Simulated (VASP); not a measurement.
A run of VASP 6.6.1 is set up as follows.

The input INCAR:

```
SYSTEM = CaZrF4
ALGO = Normal
EDIFF = 1E-6
EDIFFG = -0.04
ENCUT = 600
GGA = PE
IBRION = 2
ISIF = 3
ISMEAR = 0
LASPH = .TRUE.
LCHARG = .FALSE.
LREAL = .FALSE.
LWAVE = .FALSE.
NELM = 100
NSW = 90
PREC = Accurate
SIGMA = 0.1
```

KPOINTS

```
k-points
0
G
  4 4 4
  0 0 0
```

File POSCAR:

```
CaZrF4
1.0
    0.0000000000      3.5276953500      3.5276953500
    3.5276953500      0.0000000000      3.5276953500
    3.5276953500      3.5276953500      0.0000000000
Ca Zr F
1 1 4
Direct
    0.5000000000      0.5000000000      0.5000000000
    0.2500000000      0.2500000000      0.2500000000
    0.8748729900      0.3753810200      0.8748729900
    0.3753810200      0.8748729900      0.8748729900
    0.8748729900      0.8748729900      0.8748729900
    0.8748729900      0.8748729900      0.3753810200
```

Potentials or basis: VASP PAW PBE potentials, release 64 (Ca_sv, Zr_sv, F).

Command:

```console
$ cat potpaw_PBE.64/Ca_sv/POTCAR potpaw_PBE.64/Zr_sv/POTCAR potpaw_PBE.64/F/POTCAR > POTCAR
$ mpirun -np 1 vasp_std > vasp.out
```

**Question.** Predict the band gap on the k mesh.

**Answer.** Zero (bands 25 and 26 overlap by 0.12 eV).

**Question.** Predict the relaxed volume.

**Answer.** 12.51 Å³/atom.

Forces in eV/Å, atoms in the order of the input:
```
Ca   0.000  0.000  0.000
Zr   0.000  0.000  0.000
F    0.017 -0.017  0.017
F   -0.017  0.017  0.017
F   -0.017 -0.017 -0.017
F    0.017  0.017 -0.017
```

Caveat: the k points lie up to 0.41 Å⁻¹ apart in the final cell.

Run time: the PBE cell relaxation behind this (6 atoms in its input) took 88 s on one MPI rank of Intel Xeon 8481C. The host was shared, so the time is rough.
